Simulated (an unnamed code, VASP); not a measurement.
# WSe2: VASP beside the unnamed code

```xyz
6
Lattice="3.2790 0.0000 0.0000 -1.6395 2.8397 0.0000 0.0000 0.0000 12.7885" Properties=species:S:1:pos:R:3 pbc="T T T"
W     0.0000    1.8931    3.1971
W     1.6395    0.9466    9.5914
Se    0.0000    1.8931    7.9070
Se    1.6395    0.9466    1.5127
Se    0.0000    1.8931   11.2758
Se    1.6395    0.9466    4.8815
```

Alike in both runs: task relaxation of cell and atoms; functional PBE; k mesh 9 × 9 × 2; occupations gaussian, width 0.02 eV; no spin polarisation.

|  | VASP | unnamed code |
| --- | --- | --- |
| version | VASP 6.6.1 | unnamed code |
| potentials or method | VASP PAW PBE potentials, release 64 (W_sv, Se), cutoff 600 eV | scalar-relativistic, plane waves, PAW |
| valence electrons in the cell | 52 | 92 |

The unnamed code gave:

```
gap on the k mesh at the Fermi level, each at its own relaxed structure (eV) : 1.53
relaxed volume (Å³/atom)                                                     : 24.30
relaxed cell length with the largest relative difference (Å)                 : 15.263
```

Question: What did VASP give for the same quantities?

Answer: gap on the k mesh at the Fermi level, each at its own relaxed structure (eV): 1.49; relaxed volume (Å³/atom): 23.38; relaxed cell length with the largest relative difference (Å): 14.676.

VASP's potentials hold 52 valence electrons a cell and the unnamed code's 92, so a difference there can come from the potentials and not from the codes.

Spin-orbit coupling is off throughout. Noted on VASP's run: the volume moved by over 15 %.

How long it took:

|  | VASP | unnamed code |
| --- | --- | --- |
| wall time | not given | 96 s |
| run on | 1 core | 2 threads |
| processor | Intel Xeon 6975P-C | Intel Xeon Platinum 8259CL (Skylake/Cascade Lake) |
| launch command | `mpirun -np 1 vasp_std > vasp.out` | `dft run input.yaml --threads 2 --pin off --max-ram 5120MiB --backend cpu --events-out ev --progress --plain --runs-dir out` |

Each run was timed once on a shared host, so it is rough. The unnamed code's time covers its whole relaxation, of 15 steps. The unnamed code was a development build. These times show the scale of the cost.
